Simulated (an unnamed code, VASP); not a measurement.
Two plane-wave programs on GdN

INCAR

```
SYSTEM = GdN
  ALGO = Normal
  EDIFF = 1E-6
  ENCUT = 520
  GGA = PE
  ISIF = 2
  ISMEAR = 0
  ISPIN = 2
  LASPH = .True.
  LCHARG = .True.
  LDAU = .True.
  LDAUJ = 0 0
  LDAUL = 3 -1
  LDAUPRINT = 1
  LDAUTYPE = 2
  LDAUU = 5 0
  LELF = .True.
  LMAXMIX = 6
  LORBIT = 11
  LREAL = .False.
  LVHAR = .True.
  LWAVE = .False.
  MAGMOM = 7.64 7.64 0 0
  NBANDS = 35
  NELM = 150
  PREC = Accurate
  SIGMA = 0.05
```

File KPOINTS:

```
k-points
0
Gamma
  10 10 6
  0 0 0
```

File POSCAR:

```
GdN
1.0
    3.4759759491      0.0000000000      0.0000000000
   -1.7379879745      3.0102834748      0.0000000000
    0.0000000000      0.0000000000      6.1148182391
Gd N
2 2
Direct
    0.0000000000      0.0000000000      0.0000000000
    0.0000000000      0.0000000000      0.5000000000
    0.3333333333      0.6666666667      0.2500000000
    0.6666666667      0.3333333333      0.7500000000
```

Input for the unnamed code:

```yaml
crystal:
  lattice:
    - [3.4759759491, 0.0, 0.0]
    - [-1.7379879745, 3.0102834748, 0.0]
    - [0.0, 0.0, 6.1148182391]
  atoms:
    - { symbol: Gd, position: [0.0, 0.0, 0.0], spin: 7.64 }
    - { symbol: Gd, position: [0.0, 0.0, 0.5], spin: 7.64 }
    - { symbol: "N", position: [0.3333333333, 0.6666666667, 0.25] }
    - { symbol: "N", position: [0.6666666667, 0.3333333333, 0.75] }
basis:
  ecutwfc: 420
  ecutrho_ratio: 4
kpoints:
  mp_grid: { grid: [10, 10, 6] }
hamiltonian:
  xc: pbe
  hubbard: { sites: [{ species: Gd, l: f, u_eff: 5.0 }] }
scf:
  occupations: { method: gaussian, width: 0.05 }
  lower_state_search: "off"
output:
  forces: true
  stress: true
  eigenvalues: true
  populations: true
  hubbard: { sites: [{ species: Gd, l: f }] }
  dos: { projected: true, de: 0.02 }
magnetization:
  spin_polarized: true
checkpoint:
  read: start.run
  write: ck
  compress: false
  write_wavefunctions: false
  write_every: 100000
```

Alike in both runs: task single point; functional PBE; k mesh 10 × 10 × 6; occupations gaussian, width 0.05 eV; collinear spin; Hubbard terms Gd f U = 5.0 eV.

```csv
,VASP,unnamed code
version,VASP 6.6.1,unnamed code
potentials or method,"VASP PAW PBE potentials, release 64 (Gd, N)","scalar-relativistic, plane waves, PAW"
plane-wave cutoff (eV),520,420
valence electrons in the cell,46,46
```

|  | VASP | unnamed code | unnamed code less VASP |
| --- | --- | --- | --- |
| gap on the k mesh at the Fermi level (eV) | none | none | - |
| pressure (GPa) | 0.1 | -0.3 | -0.33 |
| traceless stress, the component that is largest in VASP (GPa) | -0.17 | -0.08 | +0.091 |
| net moment per atom (μB) | 3.50 | 3.50 | 0.000 |
| size of the moment on the site where the two differ most (μB) | 6.87 | 6.94 | +0.070 |

Site moments also hang on the region over which each program counts them. The programs project onto different local orbitals, so the same U acts differently, and such runs can settle in different states. A gap of «none» marks a metal or a gap that the smearing closes. The unnamed code's warnings: filled band counts differ across k points.

Neither program's run includes spin-orbit coupling.

Time and hardware:

- unnamed code: 7.9 s of wall time on 2 threads of an Arm Neoverse V2, started by `dft run input.yaml --threads 2 --pin off --max-ram 2662MiB --backend cpu --events-out ev --progress --plain --runs-dir out`.

Each time is that of a single run on a shared host, so it is rough. A run may also have computed things that aren't shown. The unnamed code was a development build. These times show the scale of the cost.
